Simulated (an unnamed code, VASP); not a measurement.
## Y3Nb: VASP beside the unnamed code

```xyz
4
Lattice="4.7819 0.0000 0.0000 0.0000 4.7819 0.0000 0.0000 0.0000 4.7819" Properties=species:S:1:pos:R:3 pbc="T T T"
Y     0.0000    2.3910    2.3910
Y     2.3910    0.0000    2.3910
Y     2.3910    2.3910    0.0000
Nb    0.0000    0.0000    0.0000
```

Alike in both runs: functional PBE; k mesh 4 × 4 × 4; occupations gaussian, width 0.1 eV; no spin polarisation.

The unnamed code relaxed the structure, and its values are those at the end. VASP's run is a single point on that final structure, the one shown.

```csv
,VASP,unnamed code
version,VASP 6.6.1,unnamed code
potentials or method,"VASP PAW PBE potentials, release 64 (Y_sv, Nb_sv)","scalar-relativistic, plane waves, PAW"
plane-wave cutoff (eV),520,420
valence electrons in the cell,46,46
```

The unnamed code gave:

- gap on the k mesh at the Fermi level (eV): none
- pressure (GPa): 0.1

Problem. What did VASP give for the same quantities?

Solution. gap on the k mesh at the Fermi level (eV): none; pressure (GPa): -0.1.

A gap of «none» marks a metal or a gap that the smearing closes. With one functional, cell and mesh, what is left measures potentials, basis and numerics.

How long it took:

|  | VASP | unnamed code |
| --- | --- | --- |
| wall time | not given | 4.2 s |
| run on | 1 core | 1 thread |
| processor | Intel Xeon 8259CL | Intel Xeon 6975P-C (Granite Rapids) |
| launch command | `mpirun -np 1 vasp_std > vasp.out` | `dft run input.yaml --threads 1 --pin off --max-ram 2560MiB --backend cpu --events-out ev --progress --plain --runs-dir out` |

Each time is that of a single run on a shared host, so it is rough. The unnamed code's time covers its whole relaxation, of 4 steps. The unnamed code was a development build. These times show the scale of the cost.
